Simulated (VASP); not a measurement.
Mn3ZnN, 5 atoms in the cell. Symmetry: Pm-3m, No. 221, cubic system. The conventional cell has a = 3.911 Å, b = 3.911 Å, c = 3.911 Å, α = 90.00°, β = 90.00°, γ = 90.00°. Mn (site symmetry 4/mmm) has 2 N at 1.96 Å within 2.6 Å. Zn (site symmetry m-3m) has 12 Mn at 2.77 Å and 8 N at 3.39 Å within 3.6 Å. N (site symmetry m-3m) has 6 Mn at 1.96 Å within 2.6 Å. 

| Item | Value |
| --- | --- |
| Program | VASP 6.6.1 |
| Task | single point |
| Functional | r2SCAN |
| Potentials or basis | VASP PAW PBE potentials, release 64 (Mn_pv, Zn, N) |
| Cutoff | 520 eV |
| k mesh | 10 × 10 × 10 |
| Occupations | gaussian, width 0.1 eV |
| Spin | collinear spin |
| Starting moments | [3.39, 3.39, 3.39, -0.22, 0.0] μB |
| Dipole correction | no |
| Further INCAR settings | ALGO = Normal; EDIFF = 1e-07; NBANDS = 40 |

Potentials or basis: VASP PAW PBE potentials, release 64 (Mn_pv, Zn, N).

Command:

```bash
$ cat potpaw_PBE.64/Mn_pv/POTCAR potpaw_PBE.64/Zn/POTCAR potpaw_PBE.64/N/POTCAR > POTCAR
$ cp INCAR.step1 INCAR
$ mpirun -np 1 vasp_std > vasp.out
$ cp INCAR.step2 INCAR
$ mpirun -np 1 vasp_std > vasp.out
```

Hardware: 1 thread of Intel Xeon 8259CL, with other jobs on the host.

Q: Estimate the wall time of this run.

A: Wall time 26 min on 1 thread of Intel Xeon 8259CL, with other jobs on the host, peak memory 0.34 GiB. Counts: k points 56.
